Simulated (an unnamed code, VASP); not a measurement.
# Al3GaIr: VASP beside the unnamed code

INCAR

```
  PREC = Accurate
  ENCUT = 600
  EDIFF = 1E-6
  ISMEAR = 0
  SIGMA = 0.1
  LREAL = False
  LASPH = True
  NELM = 100
  ALGO = Normal
  ISIF = 3
  LWAVE = False
  LCHARG = False
  GGA = PE
  IBRION = 2
  NSW = 90
  EDIFFG = -0.04
```

Contents of KPOINTS:

```
regular mesh
0
Gamma
  4 4 4
```

File POSCAR:

```
Al3GaIr
1.0
    4.1129771200      0.0000000000      0.0000000000
    0.0000000000      4.1129771200      0.0000000000
    0.0000000000      0.0000000000      4.1129771200
Al Ga Ir
3 1 1
Direct
    0.5000000000      0.0000000000      0.5000000000
    0.0000000000      0.5000000000      0.5000000000
    0.5000000000      0.5000000000      0.0000000000
    0.0000000000      0.0000000000      0.0000000000
    0.5000000000      0.5000000000      0.5000000000
```

Input for the unnamed code:

```yaml
crystal:
  lattice:
    - [4.11297712, 0.0, 0.0]
    - [0.0, 4.11297712, 0.0]
    - [0.0, 0.0, 4.11297712]
  atoms:
    - { symbol: Al, position: [0.5, 0.0, 0.5] }
    - { symbol: Al, position: [0.0, 0.5, 0.5] }
    - { symbol: Al, position: [0.5, 0.5, 0.0] }
    - { symbol: Ga, position: [0.0, 0.0, 0.0] }
    - { symbol: Ir, position: [0.5, 0.5, 0.5] }
basis:
  ecutwfc: 420
kpoints:
  mp_grid: { grid: [4, 4, 4] }
hamiltonian:
  xc: pbe
scf:
  occupations: { method: gaussian, width: 0.1 }
  lower_state_search: "off"
output:
  forces: true
  stress: true
  eigenvalues: true
relax:
  adjacent_minimum: "off"
  f_tol: 0.04
  max_steps: 70
  cell: { stress_tol: 0.4 }
```

Change from the starting cell: species swapped into the ZnFe3C type (Pm-3m, No. 221).

Alike in both runs: task relaxation of cell and atoms; functional PBE; k mesh 4 × 4 × 4; occupations gaussian, width 0.1 eV; no spin polarisation.

|  | VASP | unnamed code |
| --- | --- | --- |
| version | VASP 6.6.1 | unnamed code |
| potentials or method | VASP PAW PBE potentials, release 64 (Al, Ga_d, Ir), cutoff 600 eV | scalar-relativistic, plane waves, PAW |
| valence electrons in the cell | 31 | 39 |

|  | VASP | unnamed code | unnamed code less VASP |
| --- | --- | --- | --- |
| gap on the k mesh at the Fermi level, each at its own relaxed structure (eV) | none | none | - |
| relaxed volume (Å³/atom) | 21.64 | 21.66 | +0.017 |
| relaxed length of the cell vector where the two differ most in proportion (Å) | 4.765 | 4.767 | +0.0013 |

A gap of «none» marks a metal or a gap that the smearing closes. VASP's potentials hold 31 valence electrons a cell and the unnamed code's 39, so a difference there can come from the potentials and not from the codes.

The k mesh is coarse, so the values compare programs but aren't converged. Neither program's run includes spin-orbit coupling. Noted on VASP's run: the volume moved by over 15 %.

Cost of the runs:

- unnamed code: 8.4 s of wall time on 1 thread of an Intel Xeon 6975P-C (Granite Rapids), started by `dft run input.yaml --threads 1 --pin off --max-ram 2560MiB --backend cpu --events-out ev --progress --plain --runs-dir out`.

Each run was timed once on a shared host, so it is rough. The unnamed code's time covers its whole relaxation, of 9 steps. The unnamed code was a development build. These times show the scale of the cost.
